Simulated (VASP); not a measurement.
Wanted: the native input for a VASP 6.6.1 run.

```
Task                   : single point
Functional             : PBEsol
Potentials or basis    : VASP PAW PBE potentials, release 64 (Sn_d, Se)
Cutoff                 : 520 eV
k mesh                 : 2 × 4 × 4
Occupations            : gaussian, width 0.02 eV
Spin                   : no spin polarisation
Dipole correction      : no
Further INCAR settings : ALGO = Normal; EDIFF = 1e-07; NBANDS = 50
```

The structure of SnSe lies in POSCAR:

```
SnSe
1.0
   11.4353140423      0.0000000000      0.0000000000
    0.0000000000      4.1544993799      0.0000000000
    0.0000000000      0.0000000000      4.3561237752
Sn Se
4 4
Direct
    0.1182569515      0.2500000000      0.0937464411
    0.3817430485      0.7500000000      0.5937464411
    0.6182569515      0.2500000000      0.4062535589
    0.8817430485      0.7500000000      0.9062535589
    0.8574981419      0.2500000000      0.4768905585
    0.6425018581      0.7500000000      0.9768905585
    0.3574981419      0.2500000000      0.0231094415
    0.1425018581      0.7500000000      0.5231094415
```

The input as run:

INCAR

```
SYSTEM = SnSe
PREC     = Accurate       ! precision mode
ENCUT    = 520            ! plane-wave cutoff, eV
EDIFF    = 1E-7           ! SCF threshold, eV
ISMEAR   = 0              ! smearing method
SIGMA    = 0.02           ! smearing width, eV
LREAL    = .FALSE.        ! projectors in reciprocal space
LASPH    = .TRUE.         ! aspherical terms in the spheres
NELM     = 80             ! most SCF steps
ALGO     = Normal         ! electronic algorithm
ISIF     = 2              ! what is computed and relaxed
LWAVE    = .FALSE.        ! write WAVECAR
LCHARG   = .FALSE.        ! write CHGCAR
GGA      = PS             ! functional
NBANDS   = 50             ! bands
```

KPOINTS

```
Automatic mesh
0
G
  2 4 4
  0 0 0
```

Potentials or basis: VASP PAW PBE potentials, release 64 (Sn_d, Se).

Command:

```bash
$ cat potpaw_PBE.64/Sn_d/POTCAR potpaw_PBE.64/Se/POTCAR > POTCAR
$ mpirun -np 1 vasp_std > vasp.out
```

Results of the run:

The pressure is 0.0 GPa. The largest force is 0.024 eV/Å and the band gap on the k mesh is 0.72 eV (least direct gap 1.10 eV).

Caveat: semilocal functionals underestimate gaps, and a narrow one can read as zero; the PAW data sets were made with another functional, which shifts forces and pressure a little; spin-orbit coupling is left out, which moves the levels of the heavy elements.

Wall time 2.5 min on 1 thread of Intel(R) Xeon(R) Platinum 8259CL CPU @ 2.50GHz (Skylake/Cascade Lake) (shared host), peak memory 0.36 GiB.
